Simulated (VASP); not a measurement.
# AgI (P6_3mc) in VASP: further runs

AgI is run at these levels: LDA, TPSS, PBEsol; tasks: single point, relaxation of cell and atoms.

Program: VASP 6.6.1. These are calculated values, not measurements. Logs are shortened: lines on timing, memory, paths and dates and some standing lists are left out, and cuts for length are marked.

## (1) The cell of the first run

The structure is hexagonal, space group P6_3mc (No. 186). Conventional cell: a = 4.680 Å, b = 4.680 Å, c = 7.667 Å, α = 90.00°, β = 90.00°, γ = 120.00°. Within 3.7 Å of I (site symmetry 3m) lie 4 Ag at 2.84 to 2.88 Å. Ag (site symmetry 3m) has 4 I at 2.84 to 2.88 Å within 3.7 Å.

## (2) Single point, LDA (36.36 Å³/atom)

INCAR reads:

```
ALGO = Normal
EDIFF = 1E-6
ENCUT = 500
GGA = CA
GGA_COMPAT = F
ISIF = 2
ISMEAR = -1
LASPH = T
LCHARG = T
LELF = T
LREAL = F
LVHAR = T
LWAVE = F
NBANDS = 26
NELM = 120
PREC = Accurate
SIGMA = 0.05
```

KPOINTS reads:

```
k-points
0
Gamma
  7 7 4
```

POSCAR reads:

```
AgI
1.0
    4.6800228549      0.0000000000      0.0000000000
   -2.3400114275      4.0530186827      0.0000000000
    0.0000000000      0.0000000000      7.6674884246
I Ag
2 2
Direct
    0.3333333333      0.6666666667      0.5000000000
    0.6666666667      0.3333333333      0.0000000000
    0.3333333333      0.6666666667      0.1300000000
    0.6666666667      0.3333333333      0.6300000000
```

Potentials or basis: VASP PAW LDA potentials, release 64 (I, Ag).

The run is started by

```
> cat potpaw_LDA.64/I/POTCAR potpaw_LDA.64/Ag/POTCAR > POTCAR
> mpirun -np 1 vasp_std > vasp.out
```

OUTCAR:

```text
EDIFF = 1E-6
   ENCUT = 500
   GGA = CA
   ISIF = 2
   ISMEAR = -1
   LASPH = T
   LREAL = F
   NELM = 120
   PREC = Accurate

 ion  position               nearest neighbor table
   1  0.333  0.667  0.500-   3 2.84   4 2.88   4 2.88   4 2.88
   2  0.667  0.333  0.000-   4 2.84   3 2.88   3 2.88   3 2.88
   3  0.333  0.667  0.130-   1 2.84   2 2.88   2 2.88   2 2.88
   4  0.667  0.333  0.630-   2 2.84   1 2.88   1 2.88   1 2.88

  LATTYP: Found a hexagonal cell.
 ALAT       =     4.6800228549
 C/A-ratio  =     1.6383442266

  Lattice vectors:

 A1 = (   4.6800228549,   0.0000000000,   0.0000000000)
 A2 = (  -2.3400114275,   4.0530186827,   0.0000000000)
 A3 = (   0.0000000000,   0.0000000000,   7.6674884246)

Analysis of symmetry for initial positions (statically):
=====================================================================
 Subroutine PRICEL returns:
 Original cell was already a primitive cell.

 Routine SETGRP: Setting up the symmetry group for a
 hexagonal supercell.

 Subroutine GETGRP returns: Found 12 space group operations
 (whereof  6 operations were pure point group operations)
 out of a pool of 24 trial point group operations.

The static configuration has the point symmetry C_3v.
 The point group associated with its full space group is C_6v.

Analysis of symmetry for dynamics (positions and initial velocities):
=====================================================================
 Subroutine PRICEL returns:
 Original cell was already a primitive cell.

 Routine SETGRP: Setting up the symmetry group for a
 hexagonal supercell.

 Subroutine GETGRP returns: Found 12 space group operations
 (whereof  6 operations were pure point group operations)
 out of a pool of 24 trial point group operations.

The dynamic configuration has the point symmetry C_3v.
 The point group associated with its full space group is C_6v.

 Subroutine INISYM returns: Found 12 space group operations
 (whereof  6 operations are pure point group operations),
 and found     1 'primitive' translations

----------------------------------------------------------------------------------------

                                     Primitive cell

  volume of cell :     145.4386

  direct lattice vectors                    reciprocal lattice vectors
     4.680022855  0.000000000  0.000000000     0.213674170  0.123364840  0.000000000
    -2.340011427  4.053018683  0.000000000     0.000000000  0.246729679  0.000000000
     0.000000000  0.000000000  7.667488425     0.000000000  0.000000000  0.130420803

  length of vectors
     4.680022855  4.680022855  7.667488425     0.246729679  0.246729679  0.130420803

  position of ions in fractional coordinates (direct lattice)
     0.333333333  0.666666667  0.500000000
     0.666666667  0.333333333  0.000000000
     0.333333333  0.666666667  0.130000000
     0.666666667  0.333333333  0.630000000

  ion indices of the primitive-cell ions
   primitive index   ion index
                 1           1
                 2           2
                 3           3
                 4           4

----------------------------------------------------------------------------------------

 KPOINTS: k-points

Automatic generation of k-mesh.
 Grid dimensions read from file:
 generate k-points for:    7    7    4

 Generating k-lattice:

  Cartesian coordinates                     Fractional coordinates (reciprocal lattice)
     0.030524881  0.017623549  0.000000000     0.142857143  0.000000000  0.000000000
     0.000000000  0.035247097  0.000000000     0.000000000  0.142857143  0.000000000
     0.000000000  0.000000000  0.032605201     0.000000000  0.000000000  0.250000000

  Length of vectors
     0.035247097  0.035247097  0.032605201

  Shift w.r.t. Gamma in fractional coordinates (k-lattice)
     0.000000000  0.000000000  0.000000000

 Subroutine IBZKPT returns following result:
 ===========================================

 Found     24 irreducible k-points:

 Following reciprocal coordinates:
            Coordinates               Weight
  0.000000  0.000000  0.000000      1.000000
  0.142857  0.000000  0.000000      6.000000
  0.285714 -0.000000  0.000000      6.000000
  0.428571  0.000000  0.000000      6.000000
  0.142857  0.142857  0.000000      6.000000
  0.285714  0.142857  0.000000     12.000000
[... 16 lines left out ...]
  0.428571  0.142857  0.500000      6.000000
  0.285714  0.285714  0.500000      6.000000
   k-points           NKPTS =     24   k-points in BZ     NKDIM =     24   number of bands    NBANDS=     26
   number of dos      NEDOS =    301   number of ions     NIONS =      4
   total plane-waves  NPLWV =  72576
   dimension x,y,z NGX =    36 NGY =   36 NGZ =   56
   dimension x,y,z NGXF=    72 NGYF=   72 NGZF=  112
   ions per type =               2   2
   NGX,Y,Z   is equivalent  to a cutoff of  12.79, 12.79, 12.14 a.u.
   NGXF,Y,Z  is equivalent  to a cutoff of  25.58, 25.58, 24.28 a.u.
 SYSTEM =  unknown system
[... 33 lines left out ...]
   LORBIT       =      0    0 simple, 1 ext, 2 COOP (PROOUT), +10 PAW based schemes
   GGA     = CA    functional components
   LHFCALC =     F    Hartree Fock is set to
   AEXX    =    0.0000 exact exchange contribution
   IVDW    =     0    specifies the selected vdW correction
   LEPSILON=     F    determine dielectric tensor
   LRPA    =     F    only Hartree local field effects (RPA)
 non-spin polarized calculation
  energy-cutoff  :      500.00
  volume of cell :      145.44
 maximum number of plane-waves:      3730
 NGX is ok and might be reduce to    36
   NGX = 17   NGY = 17   NGZ = 27

 number of electron      35.9999995 magnetization

 Free energy of the ion-electron system (eV)
  ---------------------------------------------------
  ext. energy  EPLUGINS =         0.00000000
  ---------------------------------------------------
  free energy    TOTEN  =       -12.01061991 eV

  energy without entropy =      -12.01061955  energy(sigma->0) =      -12.01061973

 E-fermi :   2.8404     XC(G=0):  -8.5861

 val. band max:        2.2443303485   @ k =   0.0000   0.0000   0.0000
 cond. band min:       3.3654943779   @ k =   0.0000   0.0000   0.0000
 fundamental gap:      1.1211640294
 Fermi energy:         2.8403913365

 k-point     1 :       0.0000    0.0000    0.0000
  band No.  band energies     occupation
      1     -10.2884      2.00000
      2     -10.0366      2.00000
      3      -1.6912      2.00000
      4      -1.6183      2.00000
      5      -1.6183      2.00000
      6      -1.6157      2.00000
[... 18 lines left out ...]
     25       8.8629      0.00000
     26       9.2091      0.00000

 k-point     2 :       0.1429    0.0000    0.0000
  band No.  band energies     occupation
      1     -10.2483      2.00000
      2     -10.0172      2.00000
      3      -1.6641      2.00000
      4      -1.6563      2.00000
      5      -1.5919      2.00000
      6      -1.5401      2.00000
[... 18 lines left out ...]
     25       8.9821      0.00000
     26       9.2237      0.00000

 k-point     3 :       0.2857   -0.0000    0.0000
  band No.  band energies     occupation
      1     -10.1509      2.00000
      2      -9.9780      2.00000
      3      -1.7299      2.00000
      4      -1.6145      2.00000
      5      -1.5374      2.00000
      6      -1.4507      2.00000
[... 18 lines left out ...]
     25       9.4324      0.00000
     26       9.5417      0.00000

 k-point     4 :       0.4286    0.0000    0.0000
  band No.  band energies     occupation
      1     -10.0579      2.00000
      2      -9.9582      2.00000
      3      -1.7366      2.00000
      4      -1.6224      2.00000
      5      -1.5005      2.00000
      6      -1.3874      2.00000
[... 18 lines left out ...]
     25       9.5625      0.00000
     26      10.7257      0.00000
[... 496 lines left out ...]
      1     -10.0201      2.00000
      2     -10.0201      2.00000
      3      -1.7837      2.00000
      4      -1.7837      2.00000
      5      -1.4499      2.00000
      6      -1.4499      2.00000
[... 18 lines left out ...]
     25       9.3493      0.00000
     26       9.3493      0.00000

 k-point    23 :       0.4286    0.1429    0.5000
  band No.  band energies     occupation
      1      -9.9909      2.00000
      2      -9.9909      2.00000
      3      -1.7798      2.00000
      4      -1.7798      2.00000
      5      -1.4184      2.00000
      6      -1.4184      2.00000
[... 18 lines left out ...]
     25       9.8587      0.00000
     26       9.8587      0.00000

 k-point    24 :       0.2857    0.2857    0.5000
  band No.  band energies     occupation
      1      -9.9840      2.00000
      2      -9.9840      2.00000
      3      -1.7026      2.00000
      4      -1.7026      2.00000
      5      -1.4732      2.00000
      6      -1.4732      2.00000
[... 18 lines left out ...]
     25       9.7204      0.00000
     26       9.7204      0.00000

------------------------ aborting loop because EDIFF is reached ----------------------------------------

  FORCE on cell =-STRESS in cart. coord.  units (eV):
  Direction    XX          YY          ZZ          XY          YZ          ZX
  --------------------------------------------------------------------------------------
  -------------------------------------------------------------------------------------
  Total       -3.4700517     -3.4700517     -3.3197272      0.0000000      0.0000000      0.0000000
  in kB      -38.2267007    -38.2267007    -36.5706996      0.0000000      0.0000000      0.0000000
  external PRESSURE =     -37.6747003 kB  Pullay stress =       0.0000000 kB

 VOLUME and BASIS-vectors are now :
 -----------------------------------------------------------------------------
  energy-cutoff  :      500.00
  volume of cell :      145.44
      direct lattice vectors                 reciprocal lattice vectors
     4.680022855  0.000000000  0.000000000     0.213674170  0.123364840  0.000000000
    -2.340011427  4.053018683  0.000000000     0.000000000  0.246729679  0.000000000
     0.000000000  0.000000000  7.667488425     0.000000000  0.000000000  0.130420803

 POSITION                                       TOTAL-FORCE (eV/Angst)
 -----------------------------------------------------------------------------------
     -0.00000      2.70201      3.83374         0.000000     -0.000000      0.059003
      2.34001      1.35101      0.00000        -0.000000      0.000000      0.059003
     -0.00000      2.70201      0.99677         0.000000     -0.000000     -0.059003
      2.34001      1.35101      4.83052        -0.000000      0.000000     -0.059003
 -----------------------------------------------------------------------------------
    total drift:                               -0.000000     -0.000000     -0.000421

  FREE ENERGIE OF THE ION-ELECTRON SYSTEM (eV)
  ---------------------------------------------------
  free  energy   TOTEN  =       -12.0106199052 eV

  energy  without entropy=      -12.0106195475  energy(sigma->0) =      -12.01061973
```

It took 2.1 min on 1 thread of Intel Xeon 8259CL, shared host; peak memory 0.25 GiB.

What came out:

- Free energy: -12.0106 eV
- Pressure: -3.8 GPa
- Largest force: 0.059 eV/Å
- Band gap on the k mesh: 1.12 eV

Forces on the atoms (eV/Å):
```
I    0.000  0.000  0.059
I    0.000  0.000  0.059
Ag   0.000  0.000 -0.059
Ag   0.000  0.000 -0.059
```

Stress tensor (GPa, compression positive):
```
-3.82  0.00  0.00
 0.00 -3.82  0.00
 0.00  0.00 -3.66
```

Caveat: the cell stands under tension; spin-orbit coupling is left out, which moves the levels of the heavy elements.

## (3) Relaxation of cell and atoms, TPSS

This run uses another cell than the first one, of 34.30 Å³/atom.

POSCAR reads:

```
AgI
1.0
    4.5900000000      0.0000000000      0.0000000000
   -2.2950000000      3.9750566034      0.0000000000
    0.0000000000      0.0000000000      7.5200000000
I Ag
2 2
Direct
    0.3333333333      0.6666666667      0.5000000000
    0.6666666667      0.3333333333      0.0000000000
    0.3333333333      0.6666666667      0.1300000000
    0.6666666667      0.3333333333      0.6300000000
```

INCAR.step1 reads:

```
METAGGA = TPSS
ISMEAR = 0
SIGMA = 0.03
LWAVE = F
LCHARG = F
NSW = 80
PREC = Accurate
LASPH = T
LREAL = F
ALGO = Normal
EDIFF = 1E-7
NELM = 120
GGA_COMPAT = F
IBRION = 2
ISIF = 3
EDIFFG = -0.002
NELMIN = 4
ENCUT = 650
EFERMI = MIDGAP
LMIXTAU = T
KPAR = 8
POTIM = 0.5
```

INCAR.step4 reads:

```
METAGGA = TPSS
ISMEAR = 0
SIGMA = 0.03
LWAVE = F
LCHARG = F
PREC = Accurate
LASPH = T
LREAL = F
ALGO = Normal
EDIFF = 1E-7
NELM = 120
GGA_COMPAT = F
ISIF = 2
ENCUT = 650
EFERMI = MIDGAP
LMIXTAU = T
KPAR = 8
```

KPOINTS reads:

```
Automatic mesh
0
Gamma
  7 7 4
  0 0 0
```

Potentials or basis: VASP PAW PBE potentials, release 64 (I, Ag).

The run is started by

```
> cat potpaw_PBE.64/I/POTCAR potpaw_PBE.64/Ag/POTCAR > POTCAR
> cp INCAR.step1 INCAR
> cp POSCAR.step1 POSCAR
> mpirun -np 8 vasp_std > vasp.out
> cp CONTCAR POSCAR
> mpirun -np 8 vasp_std > vasp.out
> cp CONTCAR POSCAR
> mpirun -np 8 vasp_std > vasp.out
> cp CONTCAR POSCAR
> cp INCAR.step4 INCAR
> mpirun -np 8 vasp_std > vasp.out
```

Run time: 11 min. Hardware: 8 MPI ranks of Intel Xeon 6975P-C (Granite Rapids), shared host; peak memory 0.44 GiB.

The run converged. Its results:

- Free energy: -41.8756 eV
- Relaxed volume: 36.45 Å³/atom
- Relaxed cell: a = 4.695 Å, b = 4.695 Å, c = 7.636 Å, α = 90.00°, β = 90.00°, γ = 120.00°
- Space group after relaxing (to 0.1 Å): P6_3mc (No. 186)
- Energy gained by relaxing: 12.0 meV/atom
- Ionic steps: 16
- Pressure after relaxing: 0.0 GPa
- Band gap on the k mesh: 1.63 eV

The path:
| step | energy change (eV) | largest force (eV/Å) | pressure (GPa) | volume (Å³) |
| --- | --- | --- | --- | --- |
| 1 | 0.0000 | 0.0861 | 1.79 | 137.21 |
| 2 | -0.0462 | 0.0292 | 0.15 | 144.96 |
| 3 | -0.0466 | 0.0247 | -0.02 | 145.91 |
| 4 | -0.0466 | 0.0255 | 0.01 | 145.73 |
| 5 | -0.0467 | 0.0237 | 0.01 | 145.72 |
| 6 | -0.0471 | 0.0170 | 0.02 | 145.70 |
| 7 | -0.0476 | 0.0052 | 0.02 | 145.66 |
| 8 | -0.0476 | 0.0165 | 0.04 | 145.57 |
| 9 | -0.0478 | 0.0074 | 0.03 | 145.61 |
| 10 | -0.0477 | 0.0055 | -0.07 | 146.20 |
| 11 | -0.0478 | 0.0018 | -0.01 | 145.86 |
| 12 | -0.0478 | 0.0016 | -0.01 | 145.87 |
| 13 | -0.0478 | 0.0017 | 0.01 | 145.72 |
| 14 | -0.0478 | 0.0001 | 0.00 | 145.80 |
| 15 | -0.0481 | 0.0001 | 0.00 | 145.80 |
| 16 | -0.0481 | 0.0001 | 0.00 | 145.80 |

Final structure:
```xyz
4
Lattice="4.6953 0.0000 0.0000 -2.3477 4.0663 0.0000 0.0000 0.0000 7.6362" Properties=species:S:1:pos:R:3 pbc="T T T"
I     0.0000    2.7109    3.8438
I     2.3477    1.3554    0.0257
Ag    0.0000    2.7109    0.9670
Ag    2.3477    1.3554    4.7852
```

Levels at points of the mesh, in eV from the valence-band top:
| k point | band 14 | band 15 | band 16 | band 17 | band 18 | band 19 | band 20 | band 21 | band 22 |
| --- | --- | --- | --- | --- | --- | --- | --- | --- | --- |
| (0.00, 0.00, 0.00) | -0.64 | -0.64 | -0.06 | 0.00 | 0.00 | 1.63 | 2.84 | 6.02 | 6.02 |
| (0.00, 0.00, 0.50) | -1.51 | -0.33 | -0.33 | -0.33 | -0.33 | 2.84 | 2.84 | 5.89 | 5.89 |

Caveat: the PAW data sets were made with another functional, which shifts forces and pressure a little; spin-orbit coupling is left out, which moves the levels of the heavy elements. TPSS opens gaps a little over a GGA but as a rule still falls short of measured ones.

## (4) Single point, PBEsol

This run uses another cell than the first one, of 23.45 Å³/atom.

INCAR reads:

```
SYSTEM = AgI
ALGO     = Normal         ! electronic algorithm
EDIFF    = 1E-6           ! SCF threshold, eV
ENCUT    = 500            ! plane-wave cutoff, eV
GGA      = PS             ! functional
GGA_COMPAT= .FALSE.      
ISIF     = 2              ! what is computed and relaxed
ISMEAR   = -1             ! smearing method
LASPH    = .TRUE.         ! aspherical terms in the spheres
LCHARG   = .FALSE.        ! write CHGCAR
LREAL    = .FALSE.        ! projectors in reciprocal space
LWAVE    = .FALSE.        ! write WAVECAR
NBANDS   = 26             ! bands
NELM     = 120            ! most SCF steps
PREC     = Accurate       ! precision mode
SIGMA    = 0.05           ! smearing width, eV
```

KPOINTS reads:

```
k-points
0
G
  7 7 4
  0 0 0
```

POSCAR reads:

```
AgI
1.0
    3.6070923810      0.0000000000      0.0000000000
   -1.8035461905      3.1238336358      0.0000000000
    0.0000000000      0.0000000000      8.3252405750
I Ag
2 2
Direct
    0.3333333333      0.6666666667      0.4644524169
    0.6666666667      0.3333333333     -0.0355475831
    0.3333333333      0.6666666667      0.1655475831
    0.6666666667      0.3333333333      0.6655475831
```

The run is started by

```
> cat potpaw_PBE.64/I/POTCAR potpaw_PBE.64/Ag/POTCAR > POTCAR
> mpirun -np 1 vasp_std > vasp.out
```

It took 69 s on 1 thread of AMD EPYC 7R43 (Zen 3), shared host; peak memory 0.19 GiB.

Results (log left out):

```
Free energy            : -8.8341 eV
Pressure               : 19.9 GPa
Largest force          : 0.008 eV/Å
Band gap on the k mesh : zero (filled and empty bands touch)
```

Forces in eV/Å, atoms in the order of the input:
```
I    0.000  0.000 -0.008
I    0.000  0.000 -0.008
Ag   0.000  0.000  0.008
Ag   0.000  0.000  0.008
```

Stress tensor (GPa, compression positive):
```
19.95  0.00  0.00
 0.00 19.95  0.00
 0.00  0.00 19.73
```

Levels at points of the mesh, in eV from the Fermi level:
| k point | band 15 | band 16 | band 17 | band 18 | band 19 | band 20 | band 21 | band 22 |
| --- | --- | --- | --- | --- | --- | --- | --- | --- |
| (0.00, 0.00, 0.00) | -0.96 | -0.96 | -0.38 | -0.02 | -0.02 | 4.58 | 4.84 | 6.02 |
| (0.00, 0.00, 0.50) | -0.50 | -0.50 | -0.50 | -0.50 | 2.47 | 2.47 | 5.28 | 5.28 |

Caveat: the cell stands under pressure; the PAW data sets were made with another functional, which shifts forces and pressure a little; spin-orbit coupling is left out, which moves the levels of the heavy elements.

## (5) Overview

```csv
task,level,potentials or basis,cell,cutoff (eV),smearing,dipole correction,tolerance level,purpose,passes,gap on the mesh (eV),pressure (GPa),largest force (eV/Å)
single point,LDA,"VASP PAW LDA potentials, release 64 (I, Ag)","a = 4.680, b = 4.680, c = 7.667 Å, angles 90.0, 90.0, 120.0°, 4 atoms, atomic positions A",500,fermi-dirac 0.05 eV,no,-,-,-,1.12,-3.8,0.06
relaxation of cell and atoms,TPSS,"VASP PAW PBE potentials, release 64 (I, Ag)","relaxed from a = 4.590, b = 4.590, c = 7.520 Å, angles 90.0, 90.0, 120.0°, 4 atoms, atomic positions A",650,gaussian 0.03 eV,-,standard,cell,3,1.63,0.0,-
single point,PBEsol,"VASP PAW PBE potentials, release 64 (I, Ag)","a = 3.607, b = 3.607, c = 8.325 Å, angles 90.0, 90.0, 120.0°, 4 atoms, atomic positions B",500,fermi-dirac 0.05 eV,no,-,-,-,none,19.9,0.01
```

Alike in all rows: no spin polarisation; k mesh 7 × 7 × 4.

Caveats: spin-orbit coupling is left out, which moves the levels of the heavy elements; the PAW data sets were made with another functional, which shifts forces and pressure a little (at least some runs); the cell stands under tension (at least some runs); the cell stands under pressure (at least some runs).

Absolute energies hang on the potentials; compare differences alone.
